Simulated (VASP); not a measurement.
# CsSi2N3 (P6/mmm) in VASP: a series of runs

Runs on CsSi2N3. Level: PBE. Tasks: relaxation of cell and atoms, single point.

Everything below comes from runs of VASP 6.6.1. Logs are shortened: lines on timing, memory, paths and dates and some standing lists are left out, and cuts for length are marked.

**1. The cell of the first run**

The structure is hexagonal, space group P6/mmm (No. 191). Conventional cell: a = 5.445 Å, b = 5.445 Å, c = 2.737 Å, α = 90.00°, β = 90.00°, γ = 120.00°. Within 3.6 Å of Cs (site symmetry 6/mmm) lie 2 Cs at 2.74 Å and 12 N at 3.05 Å and 6 Si at 3.14 Å. Si (site symmetry -6m2) has 6 N at 2.08 Å and 2 Si at 2.74 Å within 2.8 Å. Within 2.8 Å of N (site symmetry mmm) lie 4 Si at 2.08 Å and 6 N at 2.72 to 2.74 Å.

The cell was generated, and may not be a known phase.

**2. Relaxation of cell and atoms, PBE**

Contents of INCAR:

```
SYSTEM = CsSi2N3
  PREC = Accurate
  ENCUT = 600
  EDIFF = 1E-6
  ISMEAR = 0
  SIGMA = 0.1
  LREAL = .FALSE.
  LASPH = .TRUE.
  NELM = 60
  ALGO = Normal
  ISIF = 3
  LWAVE = .FALSE.
  LCHARG = .FALSE.
  GGA = PE
  IBRION = 2
  NSW = 90
  EDIFFG = -0.04
```

Contents of KPOINTS:

```
Automatic mesh
0
G
  6 6 6
  0 0 0
```

Contents of POSCAR:

```
CsSi2N3
1.0
    5.4452362366      0.0000000000      0.0000000000
   -2.7226181183      4.7157129105      0.0000000000
    0.0000000000      0.0000000000      2.7373199476
Cs Si N
1 2 3
Direct
    0.0000000000      0.0000000000      0.0000000000
    0.6666666667      0.3333333333      0.0000000000
    0.3333333333      0.6666666667      0.0000000000
    0.5000000000      0.0000000000      0.5000000000
    0.5000000000      0.5000000000      0.5000000000
    0.0000000000      0.5000000000      0.5000000000
```

Potentials or basis: VASP PAW PBE potentials, release 64 (Cs_sv, Si, N).

Started as:

```bash
$ cat potpaw_PBE.64/Cs_sv/POTCAR potpaw_PBE.64/Si/POTCAR potpaw_PBE.64/N/POTCAR > POTCAR
$ mpirun -np 1 vasp_std > vasp.out
```

OUTCAR:

```text
SYSTEM = CsSi2N3
   PREC = Accurate
   ENCUT = 600
   EDIFF = 1E-6
   ISMEAR = 0
   LREAL = .FALSE.
   LASPH = .TRUE.
   NELM = 60
   ISIF = 3
   GGA = PE
   IBRION = 2
   NSW = 90
   EDIFFG = -0.04

 ion  position               nearest neighbor table
   1  0.000  0.000  0.000-   2 3.14   3 3.14   3 3.14   2 3.14   2 3.14   3 3.14
   2  0.667  0.333  0.000-   4 2.08   4 2.08   6 2.08   6 2.08   5 2.08   5 2.08   3 3.14   1 3.14
                             3 3.14   1 3.14   1 3.14   3 3.14
   3  0.333  0.667  0.000-   4 2.08   4 2.08   6 2.08   6 2.08   5 2.08   5 2.08   2 3.14   1 3.14
                             2 3.14   1 3.14   1 3.14   2 3.14
   4  0.500  0.000  0.500-   2 2.08   3 2.08   2 2.08   3 2.08
   5  0.500  0.500  0.500-   2 2.08   3 2.08   2 2.08   3 2.08
   6  0.000  0.500  0.500-   2 2.08   3 2.08   2 2.08   3 2.08

  LATTYP: Found a hexagonal cell.
 ALAT       =     5.4452362366
 C/A-ratio  =     0.5026999433

  Lattice vectors:

 A1 = (   5.4452362366,   0.0000000000,   0.0000000000)
 A2 = (  -2.7226181183,   4.7157129105,   0.0000000000)
 A3 = (   0.0000000000,   0.0000000000,   2.7373199476)

Analysis of symmetry for initial positions (statically):
=====================================================================
 Subroutine PRICEL returns:
 Original cell was already a primitive cell.

 Routine SETGRP: Setting up the symmetry group for a
 hexagonal supercell.

 Subroutine GETGRP returns: Found 24 space group operations
 (whereof 24 operations were pure point group operations)
 out of a pool of 24 trial point group operations.

The static configuration has the point symmetry D_6h.

Analysis of symmetry for dynamics (positions and initial velocities):
=====================================================================
 Subroutine PRICEL returns:
 Original cell was already a primitive cell.

 Routine SETGRP: Setting up the symmetry group for a
 hexagonal supercell.

 Subroutine GETGRP returns: Found 24 space group operations
 (whereof 24 operations were pure point group operations)
 out of a pool of 24 trial point group operations.

The dynamic configuration has the point symmetry D_6h.

 Subroutine INISYM returns: Found 24 space group operations
 (whereof 24 operations are pure point group operations),
 and found     1 'primitive' translations

----------------------------------------------------------------------------------------

                                     Primitive cell

  volume of cell :      70.2894

  direct lattice vectors                    reciprocal lattice vectors
     5.445236237  0.000000000  0.000000000     0.183646761  0.106028507  0.000000000
    -2.722618118  4.715712910  0.000000000     0.000000000  0.212057014  0.000000000
     0.000000000  0.000000000  2.737319948     0.000000000  0.000000000  0.365320832

  length of vectors
     5.445236237  5.445236237  2.737319948     0.212057014  0.212057014  0.365320832

  position of ions in fractional coordinates (direct lattice)
     0.000000000  0.000000000  0.000000000
     0.666666667  0.333333333  0.000000000
     0.333333333  0.666666667  0.000000000
     0.500000000  0.000000000  0.500000000
     0.500000000  0.500000000  0.500000000
     0.000000000  0.500000000  0.500000000

  ion indices of the primitive-cell ions
   primitive index   ion index
                 1           1
                 2           2
                 3           3
                 4           4
                 5           5
                 6           6

----------------------------------------------------------------------------------------

 KPOINTS: Automatic mesh

Automatic generation of k-mesh.
 Grid dimensions read from file:
 generate k-points for:    6    6    6

 Generating k-lattice:

  Cartesian coordinates                     Fractional coordinates (reciprocal lattice)
     0.030607794  0.017671418  0.000000000     0.166666667 -0.000000000  0.000000000
     0.000000000  0.035342836  0.000000000     0.000000000  0.166666667  0.000000000
     0.000000000  0.000000000  0.060886805     0.000000000  0.000000000  0.166666667

  Length of vectors
     0.035342836  0.035342836  0.060886805

  Shift w.r.t. Gamma in fractional coordinates (k-lattice)
     0.000000000  0.000000000  0.000000000

 Subroutine IBZKPT returns following result:
 ===========================================

 Found     28 irreducible k-points:

 Following reciprocal coordinates:
            Coordinates               Weight
  0.000000  0.000000  0.000000      1.000000
  0.166667 -0.000000  0.000000      6.000000
  0.333333  0.000000  0.000000      6.000000
  0.500000  0.000000  0.000000      3.000000
  0.166667  0.166667  0.000000      6.000000
  0.333333  0.166667  0.000000     12.000000
[... 16 lines left out ...]
  0.166667 -0.000000  0.500000      6.000000
  0.333333  0.000000  0.500000      6.000000
 [... further k-points ...]
   k-points           NKPTS =     28   k-points in BZ     NKDIM =     28   number of bands    NBANDS=     20
   number of dos      NEDOS =    301   number of ions     NIONS =      6
   total plane-waves  NPLWV =  55296
   dimension x,y,z NGX =    48 NGY =   48 NGZ =   24
   dimension x,y,z NGXF=    96 NGYF=   96 NGZF=   48
   ions per type =               1   2   3
   NGX,Y,Z   is equivalent  to a cutoff of  14.65, 14.65, 14.58 a.u.
   NGXF,Y,Z  is equivalent  to a cutoff of  29.31, 29.31, 29.15 a.u.
 SYSTEM =  CsSi2N3
   PREC   = accura    normal or accurate (medium, high low for compatibility)
   ISTART =      0    job   : 0-new  1-cont  2-samecut
   ICHARG =      2    charge: 1-file 2-atom 10-const
   ISPIN  =      1    spin polarized calculation?
   LNONCOLLINEAR =      F non collinear calculations
   LSORBIT =      F    spin-orbit coupling
   LASPH  =      T    aspherical Exc in radial PAW
   ENCUT  =  600.0 eV  44.10 Ry    6.64 a.u.  10.88 10.88  5.47*2*pi/ulx,y,z
   NELM   =     60;   NELMIN=  2; NELMDL= -5     # of ELM steps
   EDIFF  = 0.1E-05   stopping-criterion for ELM
   LREAL  =      F    real-space projection
   EDIFFG = -.4E-01   stopping-criterion for IOM
   NSW    =     90    number of steps for IOM
   IBRION =      2    ionic relax: 0-MD 1-quasi-New 2-CG
   NFREE  =      1    steps in history (QN), initial steepest desc. (CG)
   ISIF   =      3    stress and relaxation
   ISYM   =      2    0-nonsym 1-usesym 2-fastsym
   POTIM  = 0.5000    time-step for ionic-motion
   TEBEG  =    0.0;   TEEND  =   0.0 temperature during run
   PSTRESS=    0.0 pullay stress
   NELECT =      32.0000    total number of electrons
   NUPDOWN=      -1.0000    fix difference up-down
   EMIN   =  10.00;   EMAX   =-10.00  energy-range for DOS
   EFERMI =   0.00;   METHOD = LEGACY
   ISMEAR =     0;   SIGMA  =   0.10  broadening in eV -4-tet -1-fermi 0-gaus
   EFERMI_NEDOS =   21; number of points for ismear=-14 and -15
   IALGO  =     38    algorithm
   IMIX   =      4    mixing-type and parameters
     AMIX     =   0.40;   BMIX     =  1.00
     AMIX_MAG =   1.60;   BMIX_MAG =  1.00
  volume/ion in A,a.u.               =      11.71        79.06
  Fermi-wavevector in a.u.,A,eV,Ry     =   1.259394  2.379910 21.579835  1.586073
  Thomas-Fermi vector in A             =   2.392956
   LORBIT       =      0    0 simple, 1 ext, 2 COOP (PROOUT), +10 PAW based schemes
   GGA     = PE    functional components
   LHFCALC =     F    Hartree Fock is set to
   AEXX    =    0.0000 exact exchange contribution
   IVDW    =     0    specifies the selected vdW correction
   LEPSILON=     F    determine dielectric tensor
   LRPA    =     F    only Hartree local field effects (RPA)
 conjugate gradient relaxation of ions
 non-spin polarized calculation
 Gauss-broadening in eV      SIGMA  =   0.10
  energy-cutoff  :      600.00
  volume of cell :       70.29
 maximum number of plane-waves:      2364
 NGX is ok and might be reduce to    48

--------------------------------------- Ionic step        1  -------------------------------------------

 number of electron      32.0000001 magnetization

 Free energy of the ion-electron system (eV)
  ---------------------------------------------------
  ext. energy  EPLUGINS =         0.00000000
  ---------------------------------------------------
  free energy    TOTEN  =       -32.96032607 eV

  energy without entropy =      -32.95010242  energy(sigma->0) =      -32.95521424

------------------------ aborting loop because EDIFF is reached ----------------------------------------

  FORCE on cell =-STRESS in cart. coord.  units (eV):
  Direction    XX          YY          ZZ          XY          YZ          ZX
  --------------------------------------------------------------------------------------
  -------------------------------------------------------------------------------------
  Total       -0.0208590     -0.0208590      1.2936681     -0.0000000      0.0000000      0.0000000
  in kB       -0.4754601     -0.4754601     29.4878984     -0.0000000      0.0000000      0.0000000
  external PRESSURE =       9.5123260 kB  Pullay stress =       0.0000000 kB
[... 65 lines left out ...]
  energy  without entropy=      -32.9485572990  energy(sigma->0) =      -32.95306180

--------------------------------------- Ionic step        3  -------------------------------------------

 number of electron      32.0000002 magnetization

 Free energy of the ion-electron system (eV)
  ---------------------------------------------------
  ext. energy  EPLUGINS =         0.00000000
  ---------------------------------------------------
  free energy    TOTEN  =       -32.96311297 eV

  energy without entropy =      -32.95353124  energy(sigma->0) =      -32.95832211

 E-fermi :   7.3528     XC(G=0): -11.7701

 val. band max:        7.3250570606   @ k =   0.3333   0.1667   0.5000
 cond. band min:       7.3620679797   @ k =   0.0000   0.0000   0.0000
 fundamental gap:      0.0370109191
 Fermi energy:         7.3527707149

 k-point     1 :       0.0000    0.0000    0.0000
  band No.  band energies     occupation
      1     -14.7170      2.00000
      2      -9.3525      2.00000
      3      -6.6966      2.00000
      4      -6.6966      2.00000
      5      -3.1972      2.00000
      6      -2.3333      2.00000
[... 12 lines left out ...]
     19      10.6584      0.00000
[... 513 lines left out ...]
      4      -5.0726      2.00000
      5      -3.9962      2.00000
      6      -2.4339      2.00000
[... 12 lines left out ...]
     19      10.5008      0.00000
     20      12.2998      0.00000

 [... further k-points ...]

------------------------ aborting loop because EDIFF is reached ----------------------------------------

  FORCE on cell =-STRESS in cart. coord.  units (eV):
  Direction    XX          YY          ZZ          XY          YZ          ZX
  --------------------------------------------------------------------------------------
  -------------------------------------------------------------------------------------
  Total        0.1656341      0.1656341     -0.0020273      0.0000000     -0.0000000      0.0000000
  in kB        3.7597397      3.7597397     -0.0460167      0.0000000     -0.0000000      0.0000000
  external PRESSURE =       2.4911542 kB  Pullay stress =       0.0000000 kB
[... 21 lines left out ...]
  FREE ENERGIE OF THE ION-ELECTRON SYSTEM (eV)
  ---------------------------------------------------
  free  energy   TOTEN  =       -32.9631129692 eV

  energy  without entropy=      -32.9535312438  energy(sigma->0) =      -32.95832211

 reached required accuracy - stopping structural energy minimisation
```

Run time: 2.6 min. Hardware: 1 thread of Intel Xeon 8259CL, shared host; peak memory 0.26 GiB.

Results:

```
Free energy                           : -32.9631 eV
Relaxed volume                        : 11.76 Å³/atom
Relaxed cell                          : a = 5.445 Å, b = 5.445 Å, c = 2.749 Å, α = 90.00°, β = 90.00°, γ = 120.00°
Space group after relaxing (to 0.1 Å) : P6/mmm (No. 191)
Energy gained by relaxing             : 0.5 meV/atom
Ionic steps                           : 3
Pressure after relaxing               : 0.2 GPa
Band gap on the k mesh                : zero (bands 16 and 17 overlap by 0.27 eV)
```

The path:
| step | energy change (eV) | largest force (eV/Å) | pressure (GPa) | volume (Å³) |
| --- | --- | --- | --- | --- |
| 1 | 0.0000 | 0.0000 | 0.95 | 70.29 |
| 2 | 0.0028 | 0.0000 | -0.73 | 71.00 |
| 3 | -0.0028 | 0.0000 | 0.25 | 70.58 |

Final structure:
```yaml
crystal:
  lattice:
    - [5.44486, 0.00000, 0.00000]
    - [-2.72243, 4.71538, 0.00000]
    - [0.00000, 0.00000, 2.74915]
  atoms:
    - { symbol: Cs, position: [0.00000, 0.00000, 0.00000] }
    - { symbol: Si, position: [0.66667, 0.33333, 0.00000] }
    - { symbol: Si, position: [0.33333, 0.66667, 0.00000] }
    - { symbol: N, position: [0.50000, 0.00000, 0.50000] }
    - { symbol: N, position: [0.50000, 0.50000, 0.50000] }
    - { symbol: N, position: [0.00000, 0.50000, 0.50000] }
```

Caveat: the k points lie up to 0.38 Å⁻¹ apart in the final cell; semilocal functionals underestimate gaps, and a narrow one can read as zero; spin-orbit coupling is left out, which moves the levels of the heavy elements.

**3. Single point, PBE**

Contents of INCAR:

```
  PREC = Accurate
  ENCUT = 520
  EDIFF = 1E-6
  ISMEAR = 0
  SIGMA = 0.1
  LREAL = False
  LASPH = True
  NELM = 60
  ALGO = Normal
  ISIF = 2
  LWAVE = False
  LCHARG = False
  GGA = PE
  NBANDS = 25
```

Contents of KPOINTS:

```
Automatic mesh
0
Gamma
  12 12 14
```

Edit POSCAR of step 2 so:

```diff
@@ -2,5 +2,5 @@
 1.0
-    5.4452362366      0.0000000000      0.0000000000
-   -2.7226181183      4.7157129105      0.0000000000
-    0.0000000000      0.0000000000      2.7373199476
+    5.4434435449      0.0000000000      0.0000000000
+   -2.7217217724      4.7141603940      0.0000000000
+    0.0000000000      0.0000000000      2.7412624515
 Cs Si N
```

Potentials or basis: VASP PAW PBE potentials, release 64 (Cs_sv, Si, N).

Started as:

```bash
$ cat potpaw_PBE.64/Cs_sv/POTCAR potpaw_PBE.64/Si/POTCAR potpaw_PBE.64/N/POTCAR > POTCAR
$ mpirun -np 1 vasp_std > vasp.out
```

Wall time 5.1 min (1 thread of Intel Xeon 8259CL, shared host); peak memory 0.35 GiB.

The run converged. Its results:

- Free energy: -33.0041 eV
- Pressure: 0.9 GPa
- Band gap on the k mesh: zero (bands 16 and 17 overlap by 0.56 eV)

Stress tensor (GPa, compression positive):
```
0.67 0.00 0.00
0.00 0.67 0.00
0.00 0.00 1.46
```

Levels at points of the mesh, in eV from the Fermi level:
```csv
k point,band 12,band 13,band 14,band 15,band 16,band 17,band 18,band 19,band 20,band 21
"(0.00, 0.00, 0.00)",-0.33,-0.33,-0.13,-0.13,-0.01,0.45,3.33,3.33,4.90,6.60
"(0.50, 0.00, 0.00)",-1.54,-1.02,-0.86,-0.78,-0.34,2.53,3.47,5.82,6.31,6.77
"(0.00, 0.00, 0.50)",-3.62,-3.62,-3.41,-0.20,-0.20,0.81,4.20,4.20,5.09,6.93
"(0.50, 0.00, 0.50)",-3.90,-2.05,-1.75,-1.29,-0.79,0.36,1.72,2.82,4.32,4.70
```

Caveat: spin-orbit coupling is left out, which moves the levels of the heavy elements.

[end of part 1 of 2]

The gap in the log of VASP goes by the Fermi energy; the results here count the filled bands.